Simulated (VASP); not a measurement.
The system is Ga4As3P.

```
CELL_PARAMETERS angstrom
3.88492 0.00000 0.00000
0.00000 3.88492 0.00000
0.00000 0.00000 10.98821
ATOMIC_POSITIONS crystal
Ga 0.50000 0.00000 0.87500
Ga 0.00000 0.50000 0.12500
Ga 0.50000 0.00000 0.37500
Ga 0.00000 0.50000 0.62500
P 0.00000 0.00000 0.00000
As 0.50000 0.50000 0.25000
As 0.00000 0.00000 0.50000
As 0.50000 0.50000 0.75000
```

| Property | Result |
| --- | --- |
| Program | VASP 6.6.1 |
| Task | relaxation of cell and atoms |
| Functional | PBE |
| Potentials or basis | VASP PAW PBE potentials, release 64 (Ga_d, P, As) |
| Cutoff | 600 eV |
| k mesh | 4 × 4 × 2 |
| Occupations | gaussian, width 0.1 eV |
| Spin | no spin polarisation |

At the start: pressure 8.8 GPa; volume 20.73 Å³/atom.

Question: Where does the relaxation end?

Answer: Over 8 steps the energy falls by 65.5 meV/atom and the volume is 22.99 Å³/atom (+10.9 %); space group P-4m2 (No. 115, to 0.1 Å) before and after.

The path:
| step | energy change (eV) | largest force (eV/Å) | pressure (GPa) | volume (Å³) |
| --- | --- | --- | --- | --- |
| 1 | 0.0000 | 0.8501 | 8.78 | 165.84 |
| 2 | -0.3996 | 0.2073 | -2.93 | 194.62 |
| 3 | -0.4944 | 0.3263 | -0.18 | 184.83 |
| 4 | -0.5072 | 0.1834 | -0.10 | 184.52 |
| 5 | -0.5169 | 0.1684 | 0.07 | 183.94 |
| 6 | -0.5218 | 0.0907 | -0.01 | 184.15 |
| 7 | -0.5233 | 0.0569 | -0.08 | 184.35 |
| 8 | -0.5239 | 0.0133 | 0.07 | 183.92 |

Final structure:
```cif
data_structure
_symmetry_space_group_name_H-M 'P 1'
_symmetry_Int_Tables_number 1
_cell_length_a 4.0445
_cell_length_b 4.0445
_cell_length_c 11.2437
_cell_angle_alpha 90.000
_cell_angle_beta 90.000
_cell_angle_gamma 90.000
_cell_volume 183.92
loop_
_atom_site_label
_atom_site_type_symbol
_atom_site_fract_x
_atom_site_fract_y
_atom_site_fract_z
_atom_site_occupancy
Ga1 Ga 0.50000 0.00000 0.88190 1
Ga2 Ga 0.00000 0.50000 0.11810 1
Ga3 Ga 0.50000 0.00000 0.37247 1
Ga4 Ga 0.00000 0.50000 0.62753 1
P1 P 0.00000 0.00000 0.00000 1
As1 As 0.50000 0.50000 0.24533 1
As2 As 0.00000 0.00000 0.50000 1
As3 As 0.50000 0.50000 0.75467 1
```

Timing: the PBE cell relaxation behind this (8 atoms in its input) took 10 min (wall time) on one MPI rank of Intel Xeon Platinum 8259CL (Skylake/Cascade Lake). Launch command: `mpirun -np 1 vasp_std > vasp.out`. The host was shared with other jobs, which can slow a run.
